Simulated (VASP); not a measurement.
Here is a VASP 6.6.1 calculation.

File INCAR:

```
PREC = Accurate ; ENCUT = 520
EDIFF = 1E-6 ; ISMEAR = 0
SIGMA = 0.02 ; LREAL = False
LASPH = True ; NELM = 100
ALGO = Normal ; ISIF = 2
LWAVE = False ; LCHARG = True
GGA = PS ; LELF = True
LVHAR = True ; NBANDS = 26
```

The input KPOINTS:

```
Automatic mesh
0
Gamma
  6 6 10
```

File POSCAR:

```
Si
1.0
    3.2405709123     -6.7053006754      0.0000000000
    3.2405709123      6.7053006754      0.0000000000
    0.0000000000      0.0000000000      3.8593116521
Si
8
Direct
    0.1485739405      0.4839235793      0.0000000000
    0.8514260595      0.5160764207      0.0000000000
    0.5160764207      0.8514260595      0.0000000000
    0.4839235793      0.1485739405      0.0000000000
    0.9045053915      0.7266935922      0.5000000000
    0.0954946085      0.2733064078      0.5000000000
    0.2733064078      0.0954946085      0.5000000000
    0.7266935922      0.9045053915      0.5000000000
```

Potentials or basis: VASP PAW PBE potentials, release 64 (Si).

Run with:

```sh
$ cat potpaw_PBE.64/Si/POTCAR > POTCAR
$ mpirun -np 1 vasp_std > vasp.out
```

Task: Estimate the band gap on the k mesh.

Result: 0.42 eV (least direct gap 0.83 eV).

Task: Estimate the largest force.

Result: 0.010 eV/Å.

Forces in eV/Å, atoms in the order of the input:
```
Si  -0.003  0.009  0.000
Si   0.003 -0.009  0.000
Si   0.003  0.009  0.000
Si  -0.003 -0.009  0.000
Si   0.003 -0.010  0.000
Si  -0.003  0.010  0.000
Si  -0.003 -0.010  0.000
Si   0.003  0.010  0.000
```

Caveat: the PAW data sets were made with another functional, which shifts forces and pressure a little. A k mesh can miss the band edges.

Cost: the PBEsol single point behind this (8 atoms in its input) took 7.4 min of wall time on one MPI rank of Intel Xeon 8259CL. The host was shared with other jobs, which can slow a run.
